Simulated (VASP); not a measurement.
Here is a VASP 6.6.1 calculation.

File INCAR:

```
SYSTEM = BN
ALGO = Normal ; DIPOL = 0.5 0.5 0.377
EDIFF = 1E-6 ; ENCUT = 520
GGA = PE ; GGA_COMPAT = .FALSE.
IDIPOL = 3 ; ISIF = 2
ISMEAR = 0 ; IVDW = 12
LASPH = .TRUE. ; LCHARG = .TRUE.
LDIPOL = .TRUE. ; LELF = .TRUE.
LREAL = .FALSE. ; LVACPOTAV = .TRUE.
LVHAR = .TRUE. ; LWAVE = .FALSE.
NBANDS = 16 ; NELM = 120
NELMDL = -8 ; PREC = Accurate
SIGMA = 0.05
```

The input KPOINTS:

```
k-points
0
G
  12 12 1
  0 0 0
```

File POSCAR:

```
BN
1.0
    2.5081782805      0.0000000000      0.0000000000
   -1.2540891402      2.1721461081      0.0000000000
    0.0000000000      0.0000000000     17.5000000000
B N
2 2
Direct
    0.3333333333      0.6666666667      0.2571428571
    0.5000000000      0.5000000000      0.4960000000
    0.6666666667      0.3333333333      0.2571428571
    0.1666666667      0.8333333333      0.4960000000
```

Potentials or basis: VASP PAW PBE potentials, release 64 (B, N).

Launch:

```bash
$ cat potpaw_PBE.64/B/POTCAR potpaw_PBE.64/N/POTCAR > POTCAR
$ mpirun -np 1 vasp_std > vasp.out
```

Task: Predict the dispersion energy per atom.

Result: -0.091 eV.

Task: What does it give for the band gap on the k mesh?

Result: 4.56 eV.

Task: Estimate the largest force.

Result: 0.028 eV/Å.

Forces on the atoms (eV/Å):
```
B   -0.001  0.000  0.028
B    0.001  0.000 -0.028
N    0.000  0.000  0.018
N    0.000  0.000 -0.018
```

Caveat: the cell differs from its parent crystal (layers slid over each other).

Run time: the PBE+D3(BJ) single point behind this (4 atoms in its input) took 4.4 min on one MPI rank of Intel Xeon 8481C. The host was shared with other jobs, which can slow a run.
